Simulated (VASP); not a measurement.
A run of VASP 6.6.1:

The input INCAR:

```
PREC     = Accurate       # precision mode
ENCUT    = 520            # plane-wave cutoff, eV
EDIFF    = 1E-6           # SCF threshold, eV
ISMEAR   = -1             # smearing method
SIGMA    = 0.05           # smearing width, eV
LREAL    = Auto         
LASPH    = T              # aspherical terms in the spheres
NELM     = 120            # most SCF steps
ALGO     = Normal         # electronic algorithm
ISIF     = 2              # what is computed and relaxed
LWAVE    = F              # write WAVECAR
LCHARG   = T              # write CHGCAR
GGA      = PE             # functional
IVDW     = 12             # dispersion correction
LELF     = T              # ELF
LVHAR    = T            
NELECT   = 103.0        
NBANDS   = 71             # bands
GGA_COMPAT= F
```

Contents of KPOINTS:

```
Automatic mesh
0
Gamma
  1 1 1
```

The input POSCAR:

```
H24CO11
1.0
    6.9125170000      0.0000000000      0.0000000000
    0.0000000000      6.9125170000      0.0000000000
    0.0000000000      0.0000000000      6.9125170000
O H C
11 24 1
Direct
    0.4408958416      0.5221831643      0.2890842800
    0.8982835051      0.3521582659      0.7662621300
    0.6372063895      0.6985733272      0.6132064485
    0.9636431997      0.2909070603      0.2189795700
    0.2321006950      0.7406998059      0.6513257038
    0.6746601853      1.0284965664      0.0994427934
    0.2005637020      0.1283902810      0.5154273038
    0.1933883128      0.9244968222      0.0849762829
    0.8628260878      0.7089458153      0.9496974836
    0.7126203089      0.0793198773      0.4898505132
    0.2417932571      0.3448960777      0.9351731070
    0.3437387568      0.3948055390      0.3182053657
    0.5661902893      0.4297132289      0.3471673198
    0.9636721327      0.4969825029      0.7801933796
    0.9971910376      0.2686720336      0.7935604354
    0.6458573628      0.7234412588      0.4469283765
    0.5158757657      0.6464360232      0.6248519895
    1.0923951435      0.2467263372      0.1423793967
    0.8803160990      0.3535325844      0.1300539297
    0.1848530716      0.6914124045      0.5014237216
    0.1091353555      0.8518170733      0.6067254518
    0.6344866855      0.9507680053      0.2433267072
    0.6758319726      0.8895312663      0.0332585077
    0.2748058341      0.1398766904      0.3059232983
    0.1218080187      0.2468420692      0.5009752598
    0.1246434548      0.8917301759      0.2322164271
    0.2078548234      0.7073544991      0.0725784834
    0.8700014770      0.8123090330      0.7730179904
    0.9958022526      0.7321790312      0.9635419341
    0.8945656119     -0.0029222351      0.6220454865
    0.6678464588      0.1744227175      0.6019949029
    0.4291924345      0.0991679297      1.0346014339
    0.2832832093      0.5191596635      0.9003232831
    0.4930765451      0.2155076074      0.7629637656
    0.5245122724      0.3089323325      1.0283229683
    0.4341399811      0.2367010454      0.9372418180
```

Potentials or basis: VASP PAW PBE potentials, release 64 (O, H, C).

The run is started by

```console
$ cat potpaw_PBE.64/O/POTCAR potpaw_PBE.64/H/POTCAR potpaw_PBE.64/C/POTCAR > POTCAR
$ mpirun -np 1 vasp_gam > vasp.out
```

Hardware: 1 thread of Intel Xeon 8481C, with other jobs on the host.

Problem. Estimate the wall time of this run.

Solution. It took 50 s on 1 thread of Intel Xeon 8481C, on a shared host, peak memory 0.36 GiB. Counts: scf iterations 17, k points 1.
